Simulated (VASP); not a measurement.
A run of VASP 6.6.1 is set up as follows.

The input POSCAR:

```
CuF3
1.0
    3.7740854100      0.0000000000      0.0000000000
    0.0000000000      3.7740854100      0.0000000000
    0.0000000000      0.0000000000      3.7740854100
Cu F
1 3
Direct
    0.0000000000      0.0000000000      0.0000000000
    0.5000000000      0.0000000000      0.0000000000
    0.0000000000      0.5000000000      0.0000000000
    0.0000000000      0.0000000000      0.5000000000
```

File INCAR.step1:

```
PREC = Accurate
ENCUT = 520
EDIFF = 1E-6
ISMEAR = -1
SIGMA = 0.1
LREAL = F
LASPH = T
NELM = 200
ALGO = Normal
ISIF = 2
LWAVE = F
LCHARG = T
ISPIN = 2
MAGMOM = 1 0 0 0
LMAXMIX = 4
LDAU = T
LDAUTYPE = 2
LDAUL = 2 -1
LDAUU = 5.48 0
LDAUJ = 0 0
LDAUPRINT = 1
GGA = PE
NBANDS = 28
GGA_COMPAT = F
NEDOS = 2001
LORBIT = 11
```

Contents of KPOINTS.step1:

```
Automatic mesh
0
Gamma
  6 6 6
```

The input INCAR.step2:

```
PREC = Accurate
ENCUT = 520
EDIFF = 1E-6
ISMEAR = -5
SIGMA = 0.1
LREAL = F
LASPH = T
NELM = 200
ALGO = Normal
ISIF = 2
LWAVE = F
LCHARG = F
ISPIN = 2
MAGMOM = 1 0 0 0
LORBIT = 11
LMAXMIX = 4
LDAU = T
LDAUTYPE = 2
LDAUL = 2 -1
LDAUU = 5.48 0
LDAUJ = 0 0
LDAUPRINT = 1
GGA = PE
NEDOS = 2001
ICHARG = 11
GGA_COMPAT = F
```

KPOINTS.step2

```
Automatic mesh
0
Gamma
  9 9 9
```

Potentials or basis: VASP PAW PBE potentials, release 64 (Cu, F).

Launch:

```console
$ cat potpaw_PBE.64/Cu/POTCAR potpaw_PBE.64/F/POTCAR > POTCAR
$ cp INCAR.step1 INCAR
$ cp KPOINTS.step1 KPOINTS
$ mpirun -np 1 vasp_std > vasp.out
$ cp INCAR.step2 INCAR
$ cp KPOINTS.step2 KPOINTS
$ mpirun -np 1 vasp_std > vasp.out
```

Task: Estimate the site moments.

Result: Cu +1.27; F +0.22 μB.

Task: Estimate the net moment.

Result: 1.86 μB per cell.

Eigenvalues of the final occupation matrices:
```csv
site,spin,trace,eigenvalues
site 1 d,1,5.02,0.99 0.99 0.99 1.03 1.03
site 1 d,2,3.88,0.46 0.46 0.99 0.99 0.99
```

Caveat: a cell with one magnetic atom can't hold antiferromagnetic order, which such compounds often take.

Run time: the VASP run behind this (4 atoms in its input) took 1.7 min (wall time) on one MPI rank of Intel Xeon 8481C. The host was shared with other jobs.
